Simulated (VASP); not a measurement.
Set up this calculation in VASP 6.6.1, as the native input.

| Item | Value |
| --- | --- |
| Task | single point |
| Functional | PBE |
| Potentials or basis | VASP PAW PBE potentials, release 64 (Cu, O) |
| Cutoff | 600 eV |
| k mesh | 8 × 8 × 8 |
| Occupations | gaussian, width 0.02 eV |
| Spin | no spin polarisation |
| Dipole correction | no |
| Further INCAR settings | ALGO = Normal; EDIFF = 1e-06; NBANDS = 37 |

The structure of Cu2O lies in POSCAR:

```
Cu2O
1.0
    4.2552586344      0.0000000000      0.0000000000
    0.0000000000      4.2552586344      0.0000000000
    0.0000000000      0.0000000000      4.3710486547
Cu O
4 2
Direct
    0.2500000000      0.2500000000      0.2500000000
    0.2500000000      0.7500000000      0.7500000000
    0.7500000000      0.7500000000      0.2500000000
    0.7500000000      0.2500000000      0.7500000000
    0.0000000000      0.0000000000      0.0000000000
    0.5000000000      0.5000000000      0.5000000000
```

The input as run:

INCAR

```
ALGO     = Normal         # electronic algorithm
EDIFF    = 1E-6           # SCF threshold, eV
ENCUT    = 600            # plane-wave cutoff, eV
GGA      = PE             # functional
GGA_COMPAT= F            
ISIF     = 2              # what is computed and relaxed
ISMEAR   = 0              # smearing method
LASPH    = T              # aspherical terms in the spheres
LCHARG   = T              # write CHGCAR
LELF     = T              # ELF
LREAL    = F              # projectors in reciprocal space
LVHAR    = T            
LWAVE    = F              # write WAVECAR
NBANDS   = 37             # bands
NELM     = 120            # most SCF steps
PREC     = Accurate       # precision mode
SIGMA    = 0.02           # smearing width, eV
```

KPOINTS

```
k-points
0
Gamma
  8 8 8
```

Potentials or basis: VASP PAW PBE potentials, release 64 (Cu, O).

Run with:

```sh
$ cat potpaw_PBE.64/Cu/POTCAR potpaw_PBE.64/O/POTCAR > POTCAR
$ mpirun -np 1 vasp_std > vasp.out
```

It gave:

```json
{"Pressure": "1.0 GPa", "Band gap on the k mesh": "0.46 eV"}
```

Caveat: semilocal functionals underestimate gaps, and a narrow one can read as zero.

Wall time 6.7 min on 1 thread of Oxide Virtual Turin-like Processor (shared host), peak memory 0.31 GiB.
